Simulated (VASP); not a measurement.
## K: single point with LDA

Crystal: K.

```xyz
1
Lattice="0.0000 3.0931 3.0931 3.0931 0.0000 3.0931 3.0931 3.0931 0.0000" Properties=species:S:1:pos:R:3 pbc="T T T"
K     0.0000    0.0000    0.0000
```

This isn't the form of K at room conditions, which is bcc.

| Quantity | Value |
| --- | --- |
| Program | VASP 6.6.1 |
| Task | single point |
| Functional | LDA |
| Potentials or basis | VASP PAW LDA potentials, release 64 (K_sv) |
| Cutoff | 520 eV |
| k mesh | 12 × 12 × 12 |
| Occupations | fermi-dirac, width 0.08 eV |
| Spin | no spin polarisation |
| Dipole correction | no |
| Further INCAR settings | ALGO = Normal; EDIFF = 1e-07; NBANDS = 10 |

| Quantity | Value |
| --- | --- |
| Pressure | 0.4 GPa |
| Band gap on the k mesh | zero (an odd number of electrons rules out a gap without spin polarisation) |

Levels at points of the mesh, in eV from the Fermi level:
```tsv
k point	band 1	band 2	band 3	band 4	band 5	band 6	band 7	band 8	band 9	band 10
(0.00, 0.00, 0.00)	-31.70	-15.35	-15.35	-15.35	-2.48	4.28	4.28	4.28	5.68	5.68
(0.50, 0.00, 0.00)	-31.69	-15.50	-15.37	-15.37	0.26	0.72	4.06	4.06	6.61	6.62
(0.50, 0.50, 0.00)	-31.68	-15.49	-15.41	-15.41	0.80	1.69	2.21	5.73	5.73	6.59
```

It took 29 s on 1 thread of Intel(R) Xeon(R) Platinum 8275CL CPU @ 3.00GHz (Skylake/Cascade Lake), on a shared host, peak memory 0.18 GiB.
